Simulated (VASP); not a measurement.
Input of a VASP 6.6.1 run:

The input INCAR:

```
SYSTEM = PmBi
PREC = Accurate
ENCUT = 600
EDIFF = 1E-6
ISMEAR = 0
SIGMA = 0.05
LREAL = .FALSE.
LASPH = .TRUE.
NELM = 200
ALGO = Normal
ISIF = 2
LWAVE = .FALSE.
LCHARG = .TRUE.
ISPIN = 2
MAGMOM = 5.42 0
LORBIT = 11
LMAXMIX = 6
LDAU = .TRUE.
LDAUTYPE = 2
LDAUL = 3 -1
LDAUU = 6 0
LDAUJ = 0 0
LDAUPRINT = 1
GGA = PE
LELF = .TRUE.
LVHAR = .TRUE.
NBANDS = 26
GGA_COMPAT = .FALSE.
```

File KPOINTS:

```
regular mesh
0
G
  8 8 8
  0 0 0
```

The input POSCAR:

```
PmBi
1.0
    4.0934765949      0.0000000000      0.0000000000
    0.0000000000      4.0934765949      0.0000000000
    0.0000000000      0.0000000000      4.0934765949
Pm Bi
1 1
Direct
    0.0000000000      0.0000000000      0.0000000000
    0.5000000000      0.5000000000      0.5000000000
```

Potentials or basis: VASP PAW PBE potentials, release 64 (Pm, Bi_d).

The run is started by

```sh
$ cat potpaw_PBE.64/Pm/POTCAR potpaw_PBE.64/Bi_d/POTCAR > POTCAR
$ mpirun -np 1 vasp_std > vasp.out
```

(1) Predict the site moments.

(2) What does it give for the pressure?

(3) Predict the net moment.

Answers

(1) Pm +4.17; Bi -0.04 μB.

(2) -3.6 GPa.

(3) 4.46 μB per cell.

Caveat: the magnetic or orbital state may not be the lowest; the cell stands under tension; the U is typed as a test and isn't derived for this compound.

Run time: the PBE+U single point behind this (2 atoms in its input) took 11 min on one MPI rank of Intel Xeon 8259CL. The host was shared, so the time is rough.
